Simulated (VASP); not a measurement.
Set up this calculation in VASP 6.6.1, as the native input.

| Property | Result |
| --- | --- |
| Task | single point |
| Functional | PBE |
| Potentials or basis | VASP PAW PBE potentials, release 64 (Cs_sv, In_d, F) |
| Cutoff | 600 eV |
| k mesh | 3 × 3 × 6 |
| Occupations | gaussian, width 0.1 eV |
| Spin | no spin polarisation |
| Dipole correction | no |
| Further INCAR settings | ALGO = Normal; EDIFF = 1e-06; NBANDS = 37 |

The structure of CsIn2F3 lies in POSCAR:

```
CsIn2F3
1.0
    6.4151764900      0.0000000000      0.0000000000
   -3.2075882500      5.5557058100      0.0000000000
    0.0000000000      0.0000000000      3.5719129400
Cs In F
1 2 3
Direct
    0.0000000000      0.0000000000      0.0000000000
    0.3333333300      0.6666666700      0.0000000000
    0.6666666700      0.3333333300      0.0000000000
    0.5000000000      0.0000000000      0.5000000000
    0.5000000000      0.5000000000      0.5000000000
    0.0000000000      0.5000000000      0.5000000000
```

The cell was generated, and may not be a known phase.

The input as run:

INCAR

```
SYSTEM = CsIn2F3
ALGO = Normal
EDIFF = 1E-6
ENCUT = 600
GGA = PE
GGA_COMPAT = .False.
ISIF = 2
ISMEAR = 0
LASPH = .True.
LCHARG = .True.
LELF = .True.
LREAL = .False.
LVHAR = .True.
LWAVE = .False.
NBANDS = 37
NELM = 120
PREC = Accurate
SIGMA = 0.1
```

KPOINTS

```
k-points
0
Gamma
  3 3 6
  0 0 0
```

Potentials or basis: VASP PAW PBE potentials, release 64 (Cs_sv, In_d, F).

Launch:

```sh
$ cat potpaw_PBE.64/Cs_sv/POTCAR potpaw_PBE.64/In_d/POTCAR potpaw_PBE.64/F/POTCAR > POTCAR
$ mpirun -np 1 vasp_std > vasp.out
```

It gave:

```
Pressure               : 5.4 GPa
Band gap on the k mesh : 0.28 eV
```

Caveat: the cell stands under pressure; spin-orbit coupling is left out, which moves the levels of the heavy elements.

It took 2.7 min on 1 thread of Intel(R) Xeon(R) Processor (Emerald Rapids) (shared host), peak memory 0.31 GiB.
